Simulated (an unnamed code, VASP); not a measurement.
**One calculation of Zr, two programs**

File INCAR:

```
SYSTEM = Zr
  ALGO = Normal
  EDIFF = 1E-7
  EDIFFG = -0.04
  ENCUT = 600
  GGA = PS
  IBRION = 2
  ISIF = 3
  ISMEAR = 0
  LASPH = .True.
  LCHARG = .False.
  LREAL = .False.
  LWAVE = .False.
  NELM = 100
  NSW = 90
  PREC = Accurate
  SIGMA = 0.1
```

KPOINTS

```
k-points
0
Gamma
  6 6 4
  0 0 0
```

Contents of POSCAR:

```
Zr
1.0
    4.0599780736      0.0000000000      0.0000000000
   -2.0299890368      3.5160441505      0.0000000000
    0.0000000000      0.0000000000      6.6989638214
Zr
4
Direct
    0.3333333333      0.6666666667      0.4375000000
    0.6666666667      0.3333333333      0.9375000000
    0.6666666667      0.3333333333      0.5625000000
    0.3333333333      0.6666666667      0.0625000000
```

Input for the unnamed code:

```yaml
crystal:
  lattice:
    - [4.0599780736, 0.0, 0.0]
    - [-2.0299890368, 3.5160441505, 0.0]
    - [0.0, 0.0, 6.6989638214]
  atoms:
    - { symbol: Zr, position: [0.3333333333, 0.6666666667, 0.4375] }
    - { symbol: Zr, position: [0.6666666667, 0.3333333333, 0.9375] }
    - { symbol: Zr, position: [0.6666666667, 0.3333333333, 0.5625] }
    - { symbol: Zr, position: [0.3333333333, 0.6666666667, 0.0625] }
basis:
  ecutwfc: 420
kpoints:
  mp_grid: { grid: [6, 6, 4] }
hamiltonian:
  xc: pbesol
scf:
  occupations: { method: gaussian, width: 0.1 }
  lower_state_search: "off"
output:
  forces: true
  stress: true
  eigenvalues: true
relax:
  adjacent_minimum: "off"
  f_tol: 0.04
  max_steps: 70
  cell: { stress_tol: 0.4 }
```

Alike in both runs: task relaxation of cell and atoms; functional PBEsol; k mesh 6 × 6 × 4; occupations gaussian, width 0.1 eV; no spin polarisation.

|  | VASP | unnamed code |
| --- | --- | --- |
| version | VASP 6.6.1 | unnamed code |
| potentials or method | VASP PAW PBE potentials, release 64 (Zr_sv), cutoff 600 eV | scalar-relativistic, plane waves, PAW |
| valence electrons in the cell | 48 | 48 |

|  | VASP | unnamed code | unnamed code less VASP |
| --- | --- | --- | --- |
| gap on the k mesh at the Fermi level, each at its own relaxed structure (eV) | none | none | - |
| relaxed volume (Å³/atom) | 30.05 | 29.84 | -0.217 |
| relaxed length of the cell vector where the two differ most in proportion (Å) | 5.059 | 5.040 | -0.0189 |

VASP's potentials were made for PBE, not for PBEsol. A gap of «none» marks a metal or a gap that the smearing closes.

Noted on VASP's run: the volume moved by over 15 %.
